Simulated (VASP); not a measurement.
SiRu, 2 atoms in the cell. It takes space group Pm-3m (No. 221, cubic). Conventional cell: a = 2.937 Å, b = 2.937 Å, c = 2.937 Å, α = 90.00°, β = 90.00°, γ = 90.00°. Within 3.4 Å of Si (site symmetry m-3m) lie 8 Ru at 2.54 Å and 6 Si at 2.94 Å. Within 3.4 Å of Ru (site symmetry m-3m) lie 8 Si at 2.54 Å and 6 Ru at 2.94 Å. The cell was built from a structure type or drawn by symmetry, and may not be a known phase.

```yaml
Program: VASP 6.6.1
Task: single point
Functional: PBE
Potentials_or_basis: VASP PAW PBE potentials, release 64 (Si, Ru_pv)
Cutoff: 500 eV
k_mesh: 18 × 18 × 18
Occupations: gaussian, width 0.1 eV
Spin: no spin polarisation
Dipole_correction: no
Further_INCAR_settings: ALGO = Normal; EDIFF = 1e-06; NBANDS = 16
```

Potentials or basis: VASP PAW PBE potentials, release 64 (Si, Ru_pv).

The run is started by

```bash
$ cat potpaw_PBE.64/Si/POTCAR potpaw_PBE.64/Ru_pv/POTCAR > POTCAR
$ mpirun -np 1 vasp_std > vasp.out
```

Hardware: 1 thread of Intel(R) Xeon(R) Platinum 8259CL CPU @ 2.50GHz (Skylake/Cascade Lake), with other jobs on the host.

Question: How long does it take, and how much memory?

Answer: Wall time 42 s on 1 thread of Intel(R) Xeon(R) Platinum 8259CL CPU @ 2.50GHz (Skylake/Cascade Lake), with other jobs on the host, peak memory 0.2 GiB. Counts: scf iterations 12, k points 220.
